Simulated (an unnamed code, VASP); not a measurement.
One calculation of Sc, two programs

File POSCAR:

```
Sc
1.0
    0.0000000000      2.3840250000      2.3272625000
    2.3840250000      0.0000000000      2.3272625000
    2.3840250000      2.3840250000      0.0000000000
Sc
1
Direct
    0.0000000000      0.0000000000      0.0000000000
```

Contents of INCAR.step1:

```
SYSTEM = Sc
ALGO = Normal
EDIFF = 1E-4
ENCUT = 520
GGA = PE
ISMEAR = 0
LASPH = .True.
LCHARG = .False.
LREAL = .False.
LWAVE = .True.
NBANDS = 12
NELM = 100
PREC = Accurate
SIGMA = 0.15
```

The input INCAR.step2:

```
SYSTEM = Sc
ALGO = Normal
EDIFF = 1E-7
ENCUT = 520
ISIF = 2
ISMEAR = 0
ISTART = 1
LASPH = .True.
LCHARG = .True.
LELF = .True.
LMIXTAU = .True.
LREAL = .False.
LVHAR = .True.
LWAVE = .False.
METAGGA = R2SCAN
NBANDS = 12
NELM = 100
PREC = Accurate
SIGMA = 0.15
```

Contents of KPOINTS:

```
k-points
0
Gamma
  18 18 18
  0 0 0
```

Input for the unnamed code:

```yaml
crystal:
  lattice:
    - [0.0, 2.384025, 2.3272625]
    - [2.384025, 0.0, 2.3272625]
    - [2.384025, 2.384025, 0.0]
  atoms:
    - { symbol: Sc, position: [0.0, 0.0, 0.0] }
basis:
  ecutwfc: 500
kpoints:
  mp_grid: { grid: [18, 18, 18] }
hamiltonian:
  xc: r2scan
scf:
  occupations: { method: gaussian, width: 0.15 }
output:
  forces: true
  stress: true
  eigenvalues: true
  write_density: true
  write_potential: true
  elf: true
  volumetric_format: npy
```

Change from the starting cell: strain +0.050 along x and y, +0.025 along z, atoms carried along.

Alike in both runs: task single point; functional r2SCAN; k mesh 18 × 18 × 18; occupations gaussian, width 0.15 eV; no spin polarisation.

|  | VASP | unnamed code |
| --- | --- | --- |
| version | VASP 6.6.1 | unnamed code |
| potentials or method | VASP PAW PBE potentials, release 64 (Sc_sv) | scalar-relativistic, plane waves, PAW |
| plane-wave cutoff (eV) | 520 | 500 |
| valence electrons in the cell | 11 | 11 |

|  | VASP | unnamed code | unnamed code less VASP |
| --- | --- | --- | --- |
| gap on the k mesh at the Fermi level (eV) | none | none | - |
| pressure (GPa) | -2.4 | -2.5 | -0.16 |
| traceless stress, the component that is largest in VASP (GPa) | 0.24 | 0.24 | -0.001 |

VASP's potentials were made for PBE, not for r2SCAN. A gap of «none» marks a metal or a gap that the smearing closes.

Cost of the runs:

- unnamed code: 15 s of wall time on 1 thread of an Arm Neoverse V2, started by `dft run input.yaml --threads 1 --pin off --max-ram 2560MiB --backend cpu --events-out ev --progress --plain --runs-dir out`.

Each run was timed once on a shared host, so it is rough. A time includes anything else that the run computed. The unnamed code was a development build.
